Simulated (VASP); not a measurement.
InGeCl5: single point with PBEsol

The system is InGeCl5.

```xyz
7
Lattice="5.0715 -1.0765 -0.1115 -1.0880 6.4088 -0.9241 -0.1601 -1.4680 6.6108" Properties=species:S:1:pos:R:3 pbc="T T T"
In    3.1192    0.8102   -0.1690
Ge   -0.7283   -0.2421    3.3967
Cl   -1.2924    3.5168    1.5638
Cl   -1.5816    1.8024    4.5359
Cl    2.7229   -1.0796    1.4772
Cl    2.7398   -2.4614    4.5959
Cl    0.6245    1.0539   -0.3433
```

```json
{
 "Program": "VASP 6.6.1",
 "Task": "single point",
 "Functional": "PBEsol",
 "Potentials or basis": "VASP PAW PBE potentials, release 64 (In_d, Ge_d, Cl)",
 "Cutoff": "520 eV",
 "k mesh": "4 × 4 × 4",
 "Occupations": "fermi-dirac, width 0.05 eV",
 "Spin": "no spin polarisation",
 "Dipole correction": "no",
 "Further INCAR settings": "ALGO = Normal; EDIFF = 1e-07; NBANDS = 40"
}
```

* Pressure: -0.1 GPa
* Largest force: 0.015 eV/Å
* Band gap on the k mesh: 2.36 eV (least direct gap 2.67 eV)

Forces on the atoms (eV/Å):
```
In   0.000  0.007  0.014
Ge   0.003  0.000 -0.002
Cl  -0.002 -0.010 -0.009
Cl   0.001  0.002 -0.002
Cl  -0.004 -0.001 -0.004
Cl  -0.001  0.003  0.001
Cl   0.002 -0.001  0.003
```

Levels at points of the mesh, in eV from the valence-band top:
```csv
k point,band 28,band 29,band 30,band 31,band 32,band 33,band 34,band 35
"(0.00, 0.00, 0.00)",-0.97,-0.76,-0.69,-0.31,2.36,4.43,4.70,4.95
"(0.50, 0.00, 0.00)",-0.78,-0.61,-0.54,-0.19,3.69,4.49,4.77,5.31
"(0.00, 0.50, 0.00)",-1.06,-0.84,-0.55,-0.35,2.65,4.21,4.78,4.90
"(0.50, 0.50, 0.00)",-0.86,-0.59,-0.52,-0.25,3.82,4.19,5.00,5.09
"(0.00, 0.00, 0.50)",-0.97,-0.89,-0.84,0.00,2.76,4.15,4.72,5.02
"(0.50, 0.00, 0.50)",-0.96,-0.75,-0.60,-0.15,3.87,4.73,4.82,5.31
"(0.00, 0.50, 0.50)",-0.99,-0.88,-0.70,-0.25,2.68,4.26,4.62,5.03
"(0.50, 0.50, 0.50)",-1.03,-0.64,-0.55,-0.23,3.91,4.48,4.94,5.44
```

Wall time 6.3 min on 1 thread of AMD EPYC 7R13 Processor (Zen 3) (shared host), peak memory 0.43 GiB.

Caveat: the PAW data sets were made with another functional, which shifts forces and pressure a little; spin-orbit coupling is left out, which moves the levels of the heavy elements. A k mesh can miss the band edges.
